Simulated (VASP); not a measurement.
# Cs (Fm-3m) in VASP: further runs

The runs below take Cs through relaxation of cell and atoms, single point, with PBEsol.

Program: VASP 6.6.1. These are calculated values, not measurements. Logs are shortened: lines on timing, memory, paths and dates and some standing lists are left out, and cuts for length are marked.

## Step 1: The cell of the first run

Symmetry: Fm-3m, No. 225, cubic system. The conventional cell has a = 7.616 Å, b = 7.616 Å, c = 7.616 Å, α = 90.00°, β = 90.00°, γ = 90.00°.

This isn't the form of Cs at room conditions, which is bcc.

## Step 2: Relaxation of cell and atoms, PBEsol

Input file INCAR:

```
PREC = Accurate
ENCUT = 500
EDIFF = 1E-7
ISMEAR = -1
SIGMA = 0.08
LREAL = F
LASPH = T
NELM = 120
ALGO = Normal
ISIF = 3
LWAVE = F
LCHARG = F
GGA = PS
IBRION = 2
NSW = 60
EDIFFG = -0.005
GGA_COMPAT = F
NELMIN = 4
```

Input file KPOINTS:

```
regular mesh
0
Gamma
  9 9 9
```

Input file POSCAR:

```
Cs
1.0
    0.0000000000      3.8081082638      3.8081082638
    3.8081082638      0.0000000000      3.8081082638
    3.8081082638      3.8081082638      0.0000000000
Cs
1
Direct
    0.0000000000      0.0000000000      0.0000000000
```

Potentials or basis: VASP PAW PBE potentials, release 64 (Cs_sv).

Started as:

```console
$ cat potpaw_PBE.64/Cs_sv/POTCAR > POTCAR
$ mpirun -np 1 vasp_std > vasp.out
```

OUTCAR:

```text
PREC = Accurate
   ENCUT = 500
   EDIFF = 1E-7
   ISMEAR = -1
   LREAL = F
   LASPH = T
   NELM = 120
   ISIF = 3
   GGA = PS
   IBRION = 2
   NSW = 60
   EDIFFG = -0.005
   NELMIN = 4

 ion  position               nearest neighbor table
   1  0.000  0.000  0.000-

  LATTYP: Found a face centered cubic cell.
 ALAT       =     7.6162165276

  Lattice vectors:

 A1 = (   0.0000000000,   3.8081082638,   3.8081082638)
 A2 = (   3.8081082638,   0.0000000000,   3.8081082638)
 A3 = (   3.8081082638,   3.8081082638,   0.0000000000)

Analysis of symmetry for initial positions (statically):
=====================================================================
 Subroutine PRICEL returns:
 Original cell was already a primitive cell.

 Routine SETGRP: Setting up the symmetry group for a
 face centered cubic supercell.

 Subroutine GETGRP returns: Found 48 space group operations
 (whereof 48 operations were pure point group operations)
 out of a pool of 48 trial point group operations.

The static configuration has the point symmetry O_h .

Analysis of symmetry for dynamics (positions and initial velocities):
=====================================================================
 Subroutine PRICEL returns:
 Original cell was already a primitive cell.

 Routine SETGRP: Setting up the symmetry group for a
 face centered cubic supercell.

 Subroutine GETGRP returns: Found 48 space group operations
 (whereof 48 operations were pure point group operations)
 out of a pool of 48 trial point group operations.

The dynamic configuration has the point symmetry O_h .

 Subroutine INISYM returns: Found 48 space group operations
 (whereof 48 operations are pure point group operations),
 and found     1 'primitive' translations

----------------------------------------------------------------------------------------

                                     Primitive cell

  volume of cell :     110.4480

  direct lattice vectors                    reciprocal lattice vectors
     0.000000000  3.808108264  3.808108264    -0.131298788  0.131298788  0.131298788
     3.808108264  0.000000000  3.808108264     0.131298788 -0.131298788  0.131298788
     3.808108264  3.808108264  0.000000000     0.131298788  0.131298788 -0.131298788

  length of vectors
     5.385478354  5.385478354  5.385478354     0.227416172  0.227416172  0.227416172

  position of ions in fractional coordinates (direct lattice)
     0.000000000  0.000000000  0.000000000

  ion indices of the primitive-cell ions
   primitive index   ion index
                 1           1

----------------------------------------------------------------------------------------

 KPOINTS: regular mesh

Automatic generation of k-mesh.
 Grid dimensions read from file:
 generate k-points for:    9    9    9

 Generating k-lattice:

  Cartesian coordinates                     Fractional coordinates (reciprocal lattice)
    -0.014588754  0.014588754  0.014588754     0.111111111  0.000000000  0.000000000
     0.014588754 -0.014588754  0.014588754     0.000000000  0.111111111  0.000000000
     0.014588754  0.014588754 -0.014588754     0.000000000  0.000000000  0.111111111

  Length of vectors
     0.025268464  0.025268464  0.025268464

  Shift w.r.t. Gamma in fractional coordinates (k-lattice)
     0.000000000  0.000000000  0.000000000

 Subroutine IBZKPT returns following result:
 ===========================================

 Found     35 irreducible k-points:

 Following reciprocal coordinates:
            Coordinates               Weight
  0.000000  0.000000  0.000000      1.000000
  0.111111  0.000000  0.000000      8.000000
  0.222222  0.000000  0.000000      8.000000
  0.333333  0.000000  0.000000      8.000000
  0.444444  0.000000  0.000000      8.000000
  0.111111  0.111111  0.000000      6.000000
[... 16 lines left out ...]
 -0.333333  0.333333  0.000000     12.000000
  0.444444  0.444444  0.000000      6.000000
 [... further k-points ...]
   k-points           NKPTS =     35   k-points in BZ     NKDIM =     35   number of bands    NBANDS=      8
   number of dos      NEDOS =    301   number of ions     NIONS =      1
   total plane-waves  NPLWV =  64000
   dimension x,y,z NGX =    40 NGY =   40 NGZ =   40
   dimension x,y,z NGXF=    80 NGYF=   80 NGZF=   80
   ions per type =               1
   NGX,Y,Z   is equivalent  to a cutoff of  12.35, 12.35, 12.35 a.u.
   NGXF,Y,Z  is equivalent  to a cutoff of  24.70, 24.70, 24.70 a.u.
 SYSTEM =  unknown system
   PREC   = accura    normal or accurate (medium, high low for compatibility)
   ISTART =      0    job   : 0-new  1-cont  2-samecut
   ICHARG =      2    charge: 1-file 2-atom 10-const
   ISPIN  =      1    spin polarized calculation?
   LNONCOLLINEAR =      F non collinear calculations
   LSORBIT =      F    spin-orbit coupling
   LASPH  =      T    aspherical Exc in radial PAW
   ENCUT  =  500.0 eV  36.75 Ry    6.06 a.u.   9.82  9.82  9.82*2*pi/ulx,y,z
   NELM   =    120;   NELMIN=  4; NELMDL= -5     # of ELM steps
   EDIFF  = 0.1E-06   stopping-criterion for ELM
   LREAL  =      F    real-space projection
   EDIFFG = -.5E-02   stopping-criterion for IOM
   NSW    =     60    number of steps for IOM
   IBRION =      2    ionic relax: 0-MD 1-quasi-New 2-CG
   NFREE  =      1    steps in history (QN), initial steepest desc. (CG)
   ISIF   =      3    stress and relaxation
   ISYM   =      2    0-nonsym 1-usesym 2-fastsym
   POTIM  = 0.5000    time-step for ionic-motion
   TEBEG  =    0.0;   TEEND  =   0.0 temperature during run
   PSTRESS=    0.0 pullay stress
   NELECT =       9.0000    total number of electrons
   NUPDOWN=      -1.0000    fix difference up-down
   EMIN   =  10.00;   EMAX   =-10.00  energy-range for DOS
   EFERMI =   0.00;   METHOD = LEGACY
   ISMEAR =    -1;   SIGMA  =   0.08  broadening in eV -4-tet -1-fermi 0-gaus
   EFERMI_NEDOS =   21; number of points for ismear=-14 and -15
   IALGO  =     38    algorithm
   IMIX   =      4    mixing-type and parameters
     AMIX     =   0.40;   BMIX     =  1.00
     AMIX_MAG =   1.60;   BMIX_MAG =  1.00
  volume/ion in A,a.u.               =     110.45       745.34
  Fermi-wavevector in a.u.,A,eV,Ry     =   0.709746  1.341226  6.853793  0.503740
  Thomas-Fermi vector in A             =   1.796410
   LORBIT       =      0    0 simple, 1 ext, 2 COOP (PROOUT), +10 PAW based schemes
   GGA     = PS    functional components
   LHFCALC =     F    Hartree Fock is set to
   AEXX    =    0.0000 exact exchange contribution
   IVDW    =     0    specifies the selected vdW correction
   LEPSILON=     F    determine dielectric tensor
   LRPA    =     F    only Hartree local field effects (RPA)
 conjugate gradient relaxation of ions
 non-spin polarized calculation
  energy-cutoff  :      500.00
  volume of cell :      110.45
 maximum number of plane-waves:      2822
   NGX = 19   NGY = 19   NGZ = 19

--------------------------------------- Ionic step        1  -------------------------------------------

 number of electron       9.0000001 magnetization

 Free energy of the ion-electron system (eV)
  ---------------------------------------------------
  ext. energy  EPLUGINS =         0.00000000
  ---------------------------------------------------
  free energy    TOTEN  =        -0.95649886 eV

  energy without entropy =       -0.93170859  energy(sigma->0) =       -0.94410372

------------------------ aborting loop because EDIFF is reached ----------------------------------------

  FORCE on cell =-STRESS in cart. coord.  units (eV):
  Direction    XX          YY          ZZ          XY          YZ          ZX
  --------------------------------------------------------------------------------------
  -------------------------------------------------------------------------------------
  Total       -0.0264059     -0.0264059     -0.0264059      0.0000000      0.0000000      0.0000000
  in kB       -0.3830480     -0.3830480     -0.3830480      0.0000000      0.0000000      0.0000000
  external PRESSURE =      -0.3830480 kB  Pullay stress =       0.0000000 kB
[... 90 lines left out ...]
  energy  without entropy=       -0.9320038532  energy(sigma->0) =       -0.94437346

--------------------------------------- Ionic step        4  -------------------------------------------

 number of electron       9.0000002 magnetization

 Free energy of the ion-electron system (eV)
  ---------------------------------------------------
  ext. energy  EPLUGINS =         0.00000000
  ---------------------------------------------------
  free energy    TOTEN  =        -0.95675339 eV

  energy without entropy =       -0.93202722  energy(sigma->0) =       -0.94439031

 E-fermi :   0.5311     XC(G=0):  -5.6343

 val. band max:        0.4179121546   @ k =   0.4444   0.2222   0.0000
 cond. band min:       0.5463908079   @ k =   0.4444   0.3333   0.0000
 fundamental gap:      0.1284786533
 Fermi energy:         0.5311428672

 k-point     1 :       0.0000    0.0000    0.0000
  band No.  band energies     occupation
      1     -23.2837      2.00000
      2      -9.9948      2.00000
      3      -9.9948      2.00000
      4      -9.9948      2.00000
      5      -1.2235      2.00000
      6       3.0124      0.00000
      7       3.0124      0.00000
      8       3.0124      0.00000
[... 243 lines left out ...]
 k-point    24 :       0.4444    0.4444    0.0000
  band No.  band energies     occupation
      1     -23.2732      2.00000
      2     -10.1484      2.00000
      3     -10.0539      2.00000
      4     -10.0539      2.00000
      5       0.6808      0.26693
      6       1.5603      0.00001
      7       2.0544      0.00000
      8       4.4883      0.00000

 [... further k-points ...]

------------------------ aborting loop because EDIFF is reached ----------------------------------------

  FORCE on cell =-STRESS in cart. coord.  units (eV):
  Direction    XX          YY          ZZ          XY          YZ          ZX
  --------------------------------------------------------------------------------------
  -------------------------------------------------------------------------------------
  Total        0.0004139      0.0004139      0.0004139     -0.0000000      0.0000000     -0.0000000
  in kB        0.0061235      0.0061235      0.0061235     -0.0000000      0.0000000     -0.0000000
  external PRESSURE =       0.0061235 kB  Pullay stress =       0.0000000 kB
[... 16 lines left out ...]
  FREE ENERGIE OF THE ION-ELECTRON SYSTEM (eV)
  ---------------------------------------------------
  free  energy   TOTEN  =        -0.9567533924 eV

  energy  without entropy=       -0.9320272244  energy(sigma->0) =       -0.94439031

 reached required accuracy - stopping structural energy minimisation
```

Run time: 58 s. Hardware: 1 thread of Intel Xeon 8481C, shared host; peak memory 0.25 GiB.

Results:

| Quantity | Value |
| --- | --- |
| Free energy | -0.9568 eV |
| Relaxed volume | 108.31 Å³/atom |
| Relaxed cell | a = 5.350 Å, b = 5.350 Å, c = 5.350 Å, α = 60.00°, β = 60.00°, γ = 60.00° |
| Space group after relaxing (to 0.1 Å) | Fm-3m (No. 225) |
| Energy gained by relaxing | 0.3 meV/atom |
| Ionic steps | 4 |
| Pressure after relaxing | 0.0 GPa |
| Band gap on the k mesh | zero (an odd number of electrons rules out a gap without spin polarisation) |

Step by step:
```tsv
step	energy change (eV)	largest force (eV/Å)	pressure (GPa)	volume (Å³)
1	0.0000	0.0000	-0.04	110.45
2	-0.0001	0.0000	-0.03	110.03
3	-0.0002	0.0000	-0.01	108.77
4	-0.0003	0.0000	0.00	108.31
```

Final structure:
```yaml
crystal:
  lattice:
    - [0.00000, 3.78334, 3.78334]
    - [3.78334, 0.00000, 3.78334]
    - [3.78334, 3.78334, 0.00000]
  atoms:
    - { symbol: Cs, position: [0.00000, 0.00000, 0.00000] }
```

Levels at points of the mesh, in eV from the Fermi level:
```
           k point  band 2  band 3  band 4  band 5  band 6  band 7  band 8
(0.00, 0.00, 0.00)  -10.53  -10.53  -10.53   -1.75    2.48    2.48    2.48
```

Caveat: the PAW data sets were made with another functional, which shifts forces and pressure a little; spin-orbit coupling is left out, which moves the levels of the heavy elements.

## Step 3: Single point, PBEsol

This run uses another cell than the first one, of 68.04 Å³/atom.

Input file INCAR:

```
  PREC = Accurate
  ENCUT = 520
  EDIFF = 1E-6
  ISMEAR = -1
  SIGMA = 0.08
  LREAL = F
  LASPH = T
  NELM = 80
  ALGO = Normal
  ISIF = 2
  LWAVE = F
  LCHARG = F
  GGA = PS
  NBANDS = 10
```

Input file KPOINTS:

```
regular mesh
0
Gamma
  10 10 10
```

Input file POSCAR:

```
Cs
1.0
    0.0000000000      3.2401828887      3.2401828887
    3.2401828887      0.0000000000      3.2401828887
    3.2401828887      3.2401828887      0.0000000000
Cs
1
Direct
    0.0000000000      0.0000000000      0.0000000000
```

Potentials or basis: VASP PAW PBE potentials, release 64 (Cs_sv).

Started as:

```console
$ cat potpaw_PBE.64/Cs_sv/POTCAR > POTCAR
$ mpirun -np 1 vasp_std > vasp.out
```

Wall time 7.8 s (1 thread of Intel Xeon 8481C, shared host); peak memory 0.21 GiB.

It converged, with:

```yaml
Free_energy: -0.7798 eV
Pressure: 1.8 GPa
Band_gap_on_the_k_mesh: zero (an odd number of electrons rules out a gap without spin polarisation)
```

Levels at points of the mesh, in eV from the Fermi level:
```
           k point  band 1  band 2  band 3  band 4  band 5  band 6  band 7  band 8  band 9  band 10
(0.00, 0.00, 0.00)  -23.69  -10.17  -10.17  -10.17   -2.14    2.71    2.71    2.71    4.50     4.50
(0.50, 0.00, 0.00)  -23.62  -10.88  -10.26  -10.26   -0.28    1.72    2.48    2.48    5.68     5.89
(0.50, 0.50, 0.00)  -23.60  -10.83  -10.42  -10.42   -0.29    0.57    2.84    5.92    5.97     5.97
```

Caveat: the PAW data sets were made with another functional, which shifts forces and pressure a little; spin-orbit coupling is left out, which moves the levels of the heavy elements.

The gap in the log of VASP goes by the Fermi energy; the results here count the filled bands.